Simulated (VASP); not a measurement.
Write the native input for VASP 6.6.1 that does the following.

```yaml
Task: single point
Functional: PBEsol
Potentials_or_basis: VASP PAW PBE potentials, release 64 (Se)
Cutoff: 500 eV
k_mesh: 6 × 6 × 6
Occupations: gaussian, width 0.01 eV
Spin: no spin polarisation
Dipole_correction: no
Further_INCAR_settings: ALGO = Normal; EDIFF = 1e-06; NBANDS = 16
```

The structure of Se lies in POSCAR:

```
Se
1.0
    4.0376719903      0.0000000000      0.0000000000
   -2.0188359952      3.4967265158      0.0000000000
    0.0000000000      0.0000000000      5.1227042719
Se
3
Direct
    0.2487243637      0.0000000000      0.3333333333
    0.0000000000      0.2487243637      0.6666666667
    0.7512756363      0.7512756363      0.0000000000
```

One way to write it, as run:

INCAR

```
SYSTEM = Se
PREC = Accurate ; ENCUT = 500
EDIFF = 1E-6 ; ISMEAR = 0
SIGMA = 0.01 ; LREAL = .False.
LASPH = .True. ; NELM = 120
ALGO = Normal ; ISIF = 2
LWAVE = .False. ; LCHARG = .False.
GGA = PS ; NBANDS = 16
GGA_COMPAT = .False.
```

KPOINTS

```
Automatic mesh
0
Gamma
  6 6 6
  0 0 0
```

Potentials or basis: VASP PAW PBE potentials, release 64 (Se).

Launch:

```bash
$ cat potpaw_PBE.64/Se/POTCAR > POTCAR
$ mpirun -np 1 vasp_std > vasp.out
```

Results of the run:

| Item | Value |
| --- | --- |
| Pressure | 0.2 GPa |
| Largest force | 0.033 eV/Å |
| Band gap on the k mesh | 0.43 eV |

Caveat: the PAW data sets were made with another functional, which shifts forces and pressure a little.

Run time: 42 s on 1 thread of Intel(R) Xeon(R) Processor (Emerald Rapids), on a shared host, peak memory 0.19 GiB.
